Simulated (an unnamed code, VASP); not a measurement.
Two plane-wave programs on Bi2Te3

```
CELL_PARAMETERS angstrom
2.08335 1.20282 9.65739
-2.08335 1.20282 9.65739
0.00000 -2.40565 9.65739
ATOMIC_POSITIONS crystal
Bi 0.40000 0.40000 0.40000
Bi 0.60000 0.60000 0.60000
Te 0.00000 0.00000 0.00000
Te 0.20950 0.20950 0.20950
Te 0.79050 0.79050 0.79050
```

Change from the starting cell: strain -0.050 along x and y, -0.050 along z, atoms carried along.

Alike in both runs: task single point; functional PBE; k mesh 12 × 12 × 12; occupations gaussian, width 0.03 eV; no spin polarisation.

|  | VASP | unnamed code |
| --- | --- | --- |
| version | VASP 6.6.1 | unnamed code |
| potentials or method | VASP PAW PBE potentials, release 64 (Bi_d, Te) | scalar-relativistic, plane waves, PAW |
| plane-wave cutoff (eV) | 520 | 420 |
| valence electrons in the cell | 48 | 78 |

```csv
,VASP,unnamed code,unnamed code less VASP
gap on the k mesh at the Fermi level (eV),0.16,0.17,+0.013
least direct gap on the mesh (eV),0.16,0.17,+0.013
pressure (GPa),13.8,13.8,0.00
"traceless stress, the component that is largest in VASP (GPa)",0.40,0.40,-0.001
rms of the force components (eV/Å),0.446,0.436,-0.0096
```

Atom by atom the forces differ by 0.010 eV/Å (rms over components). The functional is the same, so the differences come from potentials, cutoffs and numerics. VASP's potentials hold 48 valence electrons a cell and the unnamed code's 78, so a difference there can come from the potentials and not from the codes.

Neither program's run includes spin-orbit coupling.

Cost of the runs:

|  | VASP | unnamed code |
| --- | --- | --- |
| wall time | not given | 69 s |
| run on | 1 core | 1 thread |
| processor | Intel Xeon 6975P-C (Granite Rapids) | Arm Neoverse V1 |
| launch command | `mpirun -np 1 vasp_std > vasp.out` | `dft run input.yaml --threads 1 --pin off --max-ram 2560MiB --backend cpu --events-out ev --progress --plain --runs-dir out` |

Each run was timed once on a shared host, so it is rough. A run may also have computed things that aren't shown. The unnamed code was a development build. These times show the scale of the cost.
